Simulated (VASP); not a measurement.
# Al3Ni3F in VASP: relaxation of the atoms with PBEsol

Aim: the relaxation of the atoms of Al3Ni3F with PBEsol.

All numbers are computed with VASP 6.6.1; they aren't measurements. Logs are shortened: lines on timing, memory, paths and dates and some standing lists are left out, and cuts for length are marked.

### Step 1. The cell of the first run

The cell holds a slab with vacuum, 7 atoms: a = 2.862 Å, b = 2.862 Å, c = 26.155 Å, α = 90.00°, β = 90.00°, γ = 90.00°.

### Step 2. Relaxation of the atoms, PBEsol

Input file INCAR:

```
PREC = Accurate
ENCUT = 520
EDIFF = 1E-7
ISMEAR = 0
SIGMA = 0.1
LREAL = False
LASPH = True
NELM = 120
ALGO = Normal
ISIF = 2
LWAVE = False
LCHARG = False
LDIPOL = True
IDIPOL = 3
DIPOL = 0.5 0.5 0.484
GGA = PS
IBRION = 2
NSW = 90
EDIFFG = -0.03
GGA_COMPAT = False
NELMIN = 4
NELMDL = -8
```

Input file KPOINTS:

```
Automatic mesh
0
Gamma
  10 10 1
```

Input file POSCAR:

```
Al3Ni3F
1.0
    2.8621655562      0.0000000000      0.0000000000
    0.0000000000      2.8621655562      0.0000000000
    0.0000000000      0.0000000000     26.1554138905
Ni Al F
3 3 1
Selective dynamics
Direct
    0.5000000000      0.5000000000      0.3249805198  F F F
    0.5000000000      0.5000000000      0.4344097021  F F F
    0.5000000000      0.5000000000      0.5461081300  T T T
    0.0000000000      0.0000000000      0.3796951109  F F F
    0.0000000000      0.0000000000      0.4892465214  T T T
    0.0000000000      0.0000000000      0.5974672255  T T T
    0.5000000000      0.5000000000      0.6158190666  T T T
```

Potentials or basis: VASP PAW PBE potentials, release 64 (Ni, Al, F).

Launch:

```console
$ cat potpaw_PBE.64/Ni/POTCAR potpaw_PBE.64/Al/POTCAR potpaw_PBE.64/F/POTCAR > POTCAR
$ mpirun -np 1 vasp_std > vasp.out
```

OUTCAR:

```text
PREC = Accurate
   ENCUT = 520
   EDIFF = 1E-7
   ISMEAR = 0
   LREAL = False
   LASPH = True
   NELM = 120
   ISIF = 2
   GGA = PS
   IBRION = 2
   NSW = 90
   EDIFFG = -0.03
   NELMIN = 4
   NELMDL = -8

 ion  position               nearest neighbor table
   1  0.500  0.500  0.325-   4 2.48   4 2.48   4 2.48   4 2.48   2 2.86
   2  0.500  0.500  0.434-   4 2.48   4 2.48   4 2.48   4 2.48   5 2.48   5 2.48   5 2.48   5 2.48
                             1 2.86   3 2.92
   3  0.500  0.500  0.546-   7 1.82   6 2.43   6 2.43   6 2.43   6 2.43   5 2.51   5 2.51   5 2.51
                             5 2.51   2 2.92
   4  0.000  0.000  0.380-   1 2.48   1 2.48   1 2.48   1 2.48   2 2.48   2 2.48   2 2.48   2 2.48
                             5 2.87
   5  0.000  0.000  0.489-   2 2.48   2 2.48   2 2.48   2 2.48   3 2.51   3 2.51   3 2.51   3 2.51
                             6 2.83   4 2.87
   6  0.000  0.000  0.597-   7 2.08   7 2.08   7 2.08   7 2.08   3 2.43   3 2.43   3 2.43   3 2.43
                             5 2.83
   7  0.500  0.500  0.616-   3 1.82   6 2.08   6 2.08   6 2.08   6 2.08

  LATTYP: Found a simple tetragonal cell.
 ALAT       =     2.8621655562
 C/A-ratio  =     9.1383301828

  Lattice vectors:

 A1 = (   2.8621655562,   0.0000000000,   0.0000000000)
 A2 = (   0.0000000000,   2.8621655562,   0.0000000000)
 A3 = (   0.0000000000,   0.0000000000,  26.1554138905)

Analysis of symmetry for initial positions (statically):
=====================================================================
 Subroutine PRICEL returns:
 Original cell was already a primitive cell.

 Routine SETGRP: Setting up the symmetry group for a
 simple tetragonal supercell.

 Subroutine GETGRP returns: Found  8 space group operations
 (whereof  8 operations were pure point group operations)
 out of a pool of 16 trial point group operations.

The static configuration has the point symmetry C_4v.

Analysis of symmetry for dynamics (positions and initial velocities):
=====================================================================
 Subroutine PRICEL returns:
 Original cell was already a primitive cell.

 Routine SETGRP: Setting up the symmetry group for a
 simple tetragonal supercell.

 Subroutine GETGRP returns: Found  8 space group operations
 (whereof  8 operations were pure point group operations)
 out of a pool of 16 trial point group operations.

The dynamic configuration has the point symmetry C_4v.

Analysis of constrained symmetry for selective dynamics:
=====================================================================
 Subroutine PRICEL returns:
 Original cell was already a primitive cell.

 Routine SETGRP: Setting up the symmetry group for a
 simple tetragonal supercell.

 Subroutine GETGRP returns: Found  8 space group operations
 (whereof  8 operations were pure point group operations)
 out of a pool of 16 trial point group operations.

The constrained configuration has the point symmetry C_4v.

 Subroutine INISYM returns: Found  8 space group operations
 (whereof  8 operations are pure point group operations),
 and found     1 'primitive' translations

----------------------------------------------------------------------------------------

                                     Primitive cell

  volume of cell :     214.2649

  direct lattice vectors                    reciprocal lattice vectors
     2.862165556  0.000000000  0.000000000     0.349385799  0.000000000  0.000000000
     0.000000000  2.862165556  0.000000000     0.000000000  0.349385799  0.000000000
     0.000000000  0.000000000 26.155413891     0.000000000  0.000000000  0.038233002

  length of vectors
     2.862165556  2.862165556 26.155413891     0.349385799  0.349385799  0.038233002

  position of ions in fractional coordinates (direct lattice)
     0.500000000  0.500000000  0.324980520
     0.500000000  0.500000000  0.434409702
     0.500000000  0.500000000  0.546108130
     0.000000000  0.000000000  0.379695111
     0.000000000  0.000000000  0.489246521
     0.000000000  0.000000000  0.597467225
     0.500000000  0.500000000  0.615819067

[... 37 lines left out ...]
            Coordinates               Weight
  0.000000  0.000000  0.000000      1.000000
  0.100000  0.000000  0.000000      4.000000
  0.200000  0.000000  0.000000      4.000000
  0.300000  0.000000  0.000000      4.000000
  0.400000  0.000000  0.000000      4.000000
  0.500000  0.000000  0.000000      2.000000
[... 13 lines left out ...]
  0.500000  0.400000  0.000000      4.000000
  0.500000  0.500000  0.000000      1.000000
   k-points           NKPTS =     21   k-points in BZ     NKDIM =     21   number of bands    NBANDS=     27
   number of dos      NEDOS =    301   number of ions     NIONS =      7
   total plane-waves  NPLWV = 112896
   dimension x,y,z NGX =    24 NGY =   24 NGZ =  196
   dimension x,y,z NGXF=    48 NGYF=   48 NGZF=  392
   ions per type =               3   3   1
   NGX,Y,Z   is equivalent  to a cutoff of  13.94, 13.94, 12.46 a.u.
   NGXF,Y,Z  is equivalent  to a cutoff of  27.88, 27.88, 24.92 a.u.
 SYSTEM =  unknown system
   PREC   = accura    normal or accurate (medium, high low for compatibility)
   ISTART =      0    job   : 0-new  1-cont  2-samecut
   ICHARG =      2    charge: 1-file 2-atom 10-const
   ISPIN  =      1    spin polarized calculation?
   LNONCOLLINEAR =      F non collinear calculations
   LSORBIT =      F    spin-orbit coupling
   LASPH  =      T    aspherical Exc in radial PAW
   ENCUT  =  520.0 eV  38.22 Ry    6.18 a.u.   5.32  5.32 48.63*2*pi/ulx,y,z
   NELM   =    120;   NELMIN=  4; NELMDL= -8     # of ELM steps
   EDIFF  = 0.1E-06   stopping-criterion for ELM
   LREAL  =      F    real-space projection
   EDIFFG = -.3E-01   stopping-criterion for IOM
   NSW    =     90    number of steps for IOM
   IBRION =      2    ionic relax: 0-MD 1-quasi-New 2-CG
   NFREE  =      1    steps in history (QN), initial steepest desc. (CG)
   ISIF   =      2    stress and relaxation
   ISYM   =      2    0-nonsym 1-usesym 2-fastsym
   POTIM  = 0.5000    time-step for ionic-motion
   TEBEG  =    0.0;   TEEND  =   0.0 temperature during run
   PSTRESS=    0.0 pullay stress
   NELECT =      46.0000    total number of electrons
   NUPDOWN=      -1.0000    fix difference up-down
   EMIN   =  10.00;   EMAX   =-10.00  energy-range for DOS
   EFERMI =   0.00;   METHOD = LEGACY
   ISMEAR =     0;   SIGMA  =   0.10  broadening in eV -4-tet -1-fermi 0-gaus
   EFERMI_NEDOS =   21; number of points for ismear=-14 and -15
   IALGO  =     38    algorithm
   IMIX   =      4    mixing-type and parameters
     AMIX     =   0.40;   BMIX     =  1.00
     AMIX_MAG =   1.60;   BMIX_MAG =  1.00
  volume/ion in A,a.u.               =      30.61       206.56
  Fermi-wavevector in a.u.,A,eV,Ry     =   0.980266  1.852433 13.074118  0.960921
  Thomas-Fermi vector in A             =   2.111182
   LORBIT       =      0    0 simple, 1 ext, 2 COOP (PROOUT), +10 PAW based schemes
   GGA     = PS    functional components
   LHFCALC =     F    Hartree Fock is set to
   AEXX    =    0.0000 exact exchange contribution
   IVDW    =     0    specifies the selected vdW correction
   LEPSILON=     F    determine dielectric tensor
   LRPA    =     F    only Hartree local field effects (RPA)
 conjugate gradient relaxation of ions
 non-spin polarized calculation
 Gauss-broadening in eV      SIGMA  =   0.10
  energy-cutoff  :      520.00
  volume of cell :      214.26
 maximum number of plane-waves:      5817
 NGX is ok and might be reduce to    24
   NGX = 11   NGY = 11   NGZ = 97

--------------------------------------- Ionic step        1  -------------------------------------------

 number of electron      46.0000020 magnetization

 Free energy of the ion-electron system (eV)
  ---------------------------------------------------
  ext. energy  EPLUGINS =         0.00000000
  ---------------------------------------------------
  free energy    TOTEN  =       -34.90034057 eV

  energy without entropy =      -34.88101493  energy(sigma->0) =      -34.89067775

------------------------ aborting loop because EDIFF is reached ----------------------------------------

  FORCE on cell =-STRESS in cart. coord.  units (eV):
  Direction    XX          YY          ZZ          XY          YZ          ZX
  --------------------------------------------------------------------------------------
  -------------------------------------------------------------------------------------
  Total        3.7586213      3.7586213      8.6301230      0.0000000     -0.0000000     -0.0000000
  in kB       28.1052887     28.1052887     64.5321998      0.0000000     -0.0000000     -0.0000000
  external PRESSURE =      40.2475924 kB  Pullay stress =       0.0000000 kB
[... 104 lines left out ...]
  FREE ENERGIE OF THE ION-ELECTRON SYSTEM (eV)
  ---------------------------------------------------
  free  energy   TOTEN  =       -37.0630878300 eV

  energy  without entropy=      -37.0490622415  energy(sigma->0) =      -37.05607504

 dipolmoment           0.000000      0.000000     -0.007401 electrons x Angstroem

[... ionic steps 4 to 14 ...]

--------------------------------------- Ionic step       15  -------------------------------------------

 number of electron      46.0000031 magnetization

------------------------ aborting loop because EDIFF is reached ----------------------------------------
[... 77 lines left out ...]
--------------------------------------- Ionic step       17  -------------------------------------------

 number of electron      46.0000030 magnetization

 dipolmoment           0.000000      0.000000      0.034577 electrons x Angstroem

 Free energy of the ion-electron system (eV)
  ---------------------------------------------------
  ext. energy  EPLUGINS =         0.00000000
  ---------------------------------------------------
  free energy    TOTEN  =       -37.43800905 eV

  energy without entropy =      -37.42373394  energy(sigma->0) =      -37.43087150

 E-fermi :   0.3191     XC(G=0):  -5.1439

 val. band max:        0.2792239059   @ k =   0.4000   0.1000   0.0000
 cond. band min:       0.3710913463   @ k =   0.4000   0.0000   0.0000
 fundamental gap:      0.0918674404
 Fermi energy:         0.3190538718

 k-point     1 :       0.0000    0.0000    0.0000
  band No.  band energies     occupation
      1     -23.9671      2.00000
      2     -10.5279      2.00000
      3      -9.2282      2.00000
      4      -7.5327      2.00000
      5      -5.6472      2.00000
      6      -4.8821      2.00000
[... 619 lines left out ...]
     26       2.4307      0.00000
     27       2.7978      0.00000

------------------------ aborting loop because EDIFF is reached ----------------------------------------

 vacuum level on the upper side and lower side of the slab       (xc-potential included)         0.362        -0.388

  FORCE on cell =-STRESS in cart. coord.  units (eV):
  Direction    XX          YY          ZZ          XY          YZ          ZX
  --------------------------------------------------------------------------------------
  -------------------------------------------------------------------------------------
  Total       -4.7839517     -4.7839517     -0.6584028      0.0000000     -0.0000000      0.0000000
  in kB      -35.7722513    -35.7722513     -4.9232415      0.0000000     -0.0000000      0.0000000
  external PRESSURE =     -25.4892480 kB  Pullay stress =       0.0000000 kB
[... 22 lines left out ...]
  FREE ENERGIE OF THE ION-ELECTRON SYSTEM (eV)
  ---------------------------------------------------
  free  energy   TOTEN  =       -37.4380090466 eV

  energy  without entropy=      -37.4237339442  energy(sigma->0) =      -37.43087150

 reached required accuracy - stopping structural energy minimisation

 vacuum level on the upper side and lower side of the slab         5.767         5.002
```

It took 30 min on 1 thread of AMD EPYC 9R45 (Zen 5), shared host; peak memory 0.38 GiB.

Results:

* Free energy: -37.4380 eV
* Energy gained by relaxing: 362.5 meV/atom
* Ionic steps: 17
* Band gap on the k mesh: zero (bands 23 and 24 overlap by 1.17 eV)

Step by step:
```tsv
step	energy change (eV)	largest force on free atoms (eV/Å)	pressure (GPa)
1	0.0000	6.3078	4.02
2	-1.8817	2.8537	0.82
3	-2.1627	1.5378	0.13
4	-2.1743	1.9170	0.02
5	-2.4373	0.6395	-0.85
6	-2.4390	0.6902	-0.90
7	-2.4693	0.2633	-0.99
8	-2.4721	0.3365	-1.01
9	-2.4849	0.3083	-1.16
10	-2.5118	0.2252	-1.58
11	-2.5198	0.4502	-2.31
12	-2.5233	0.3587	-2.08
13	-2.5337	0.1405	-2.31
14	-2.5353	0.1568	-2.43
15	-2.5374	0.0610	-2.51
16	-2.5376	0.0306	-2.55
17	-2.5377	0.0038	-2.55
```

Final structure:
```xyz
7
Lattice="2.8622 0.0000 0.0000 0.0000 2.8622 0.0000 0.0000 0.0000 26.1554" Properties=species:S:1:pos:R:3 pbc="T T T"
Ni    1.4311    1.4311    8.5000
Ni    1.4311    1.4311   11.3622
Ni    1.4311    1.4311   14.1877
Al    0.0000    0.0000    9.9311
Al    0.0000    0.0000   12.7690
Al    0.0000    0.0000   15.6787
F     1.4311    1.4311   16.9194
```

Levels at points of the mesh, in eV from the Fermi level:
| k point | band 20 | band 21 | band 22 | band 23 | band 24 | band 25 | band 26 | band 27 |
| --- | --- | --- | --- | --- | --- | --- | --- | --- |
| (0.00, 0.00, 0.00) | -0.86 | -0.86 | -0.67 | -0.53 | 0.08 | 1.73 | 3.63 | 4.84 |
| (0.50, 0.00, 0.00) | -1.07 | -0.76 | -0.74 | -0.73 | -0.51 | -0.18 | 2.03 | 2.21 |
| (0.50, 0.50, 0.00) | -0.82 | -0.15 | 0.18 | 0.18 | 1.49 | 1.57 | 2.11 | 2.48 |

Caveat: the PAW data sets were made with another functional, which shifts forces and pressure a little; the run has no spin polarisation. Spin polarisation is off, so any magnetic state and its effect on volume and gap are missing.

The gap in the log of VASP goes by the Fermi energy; the results here count the filled bands.